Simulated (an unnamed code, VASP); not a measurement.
**One calculation of Co, two programs**

```
Co
1.0
     2.50740    0.00000    0.00000
     1.25370    2.17147    0.00000
     0.00000    0.00000    8.13980
Co
4
Direct
  0.66667 0.66667 0.12500
  0.66667 0.66667 0.62500
  0.33333 0.33333 0.37500
  0.33333 0.33333 0.87500
```

Alike in both runs: task single point; functional PBE; k mesh 14 × 14 × 4; occupations fermi-dirac, width 0.08 eV; collinear spin.

```csv
,VASP,unnamed code
version,VASP 6.6.1,unnamed code
potentials or method,"VASP PAW PBE potentials, release 64 (Co), cutoff 520 eV","all-electron LAPW, scalar-relativistic"
```

The unnamed code gave:

| Quantity | Value |
| --- | --- |
| pressure (GPa) | -4.1 |
| traceless stress, the component that is largest in VASP (GPa) | -0.70 |
| net moment per atom (μB) | 1.63 |
| size of the moment on the site where the two differ most (μB) | 1.68 |

Task: What did VASP give for the same quantities?

Result: Pressure (GPa): -4.7; traceless stress, the component that is largest in VASP (GPa): -0.77; net moment per atom (μB): 1.61; size of the moment on the site where the two differ most (μB): 1.63.

Site moments also hang on the region over which each program counts them. The unnamed code ran all-electron here, and VASP with PAW potentials. The unnamed code's warnings: stability check not made.

Cost of the runs:

|  | VASP | unnamed code |
| --- | --- | --- |
| wall time | not given | 72 s |
| run on | 1 core | 2 threads |
| processor | Intel Xeon 6975P-C (Granite Rapids) | Arm Neoverse V2 |
| launch command | `mpirun -np 1 vasp_std > vasp.out` | `dft run input.yaml --threads 2 --pin off --max-ram 6144MiB --backend cpu --events-out ev --progress --plain --runs-dir out` |

Each run was timed once on a shared host, so it is rough. A run may also have computed things that aren't shown. The unnamed code was a development build.
